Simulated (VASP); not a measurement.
Input of a VASP 6.6.1 run:

Contents of INCAR:

```
SYSTEM = TaBi2O2
  PREC = Accurate
  ENCUT = 600
  EDIFF = 1E-6
  ISMEAR = 0
  SIGMA = 0.1
  LREAL = .FALSE.
  LASPH = .TRUE.
  NELM = 120
  ALGO = Normal
  ISIF = 2
  LWAVE = .FALSE.
  LCHARG = .FALSE.
  GGA = PE
  NBANDS = 34
  GGA_COMPAT = .FALSE.
```

The input KPOINTS:

```
Automatic mesh
0
G
  4 4 2
  0 0 0
```

Contents of POSCAR:

```
TaBi2O2
1.0
    2.7016511597     -2.7122647061      0.2149083338
    2.7016511597      2.7122647061      0.2149083338
    0.6708267785      0.0000000000      8.0011799102
Ta Bi O
1 2 2
Direct
    0.9764285608      0.0235714392      1.0000000000
    0.1471689009      0.2814720379      0.6026114595
    0.7185279621      0.8528310991      0.3973885405
    0.4933671630      0.0215475669      0.9545955430
    0.9784524331      0.5066328370      0.0454044570
```

Potentials or basis: VASP PAW PBE potentials, release 64 (Ta_pv, Bi_d, O).

Launch:

```bash
$ cat potpaw_PBE.64/Ta_pv/POTCAR potpaw_PBE.64/Bi_d/POTCAR potpaw_PBE.64/O/POTCAR > POTCAR
$ mpirun -np 1 vasp_std > vasp.out
```

Question: What does it give for the band gap on the k mesh?

Answer: Zero (an odd number of electrons rules out a gap without spin polarisation).

Question: Estimate the pressure.

Answer: 0.8 GPa.

Question: What does it give for the largest force?

Answer: 0.140 eV/Å.

Stress tensor (GPa, compression positive):
```
 1.53  0.00  0.58
 0.00  1.66  0.00
 0.58  0.00 -0.86
```

Caveat: the k points lie up to 0.41 Å⁻¹ apart, too coarse for converged energies and pressures of a metal; spin-orbit coupling is left out, which moves the levels of the heavy elements.

Timing: the PBE single point behind this (5 atoms in its input) needed 42 s on one MPI rank of Intel Xeon 8481C. The host was shared, so the time is rough.
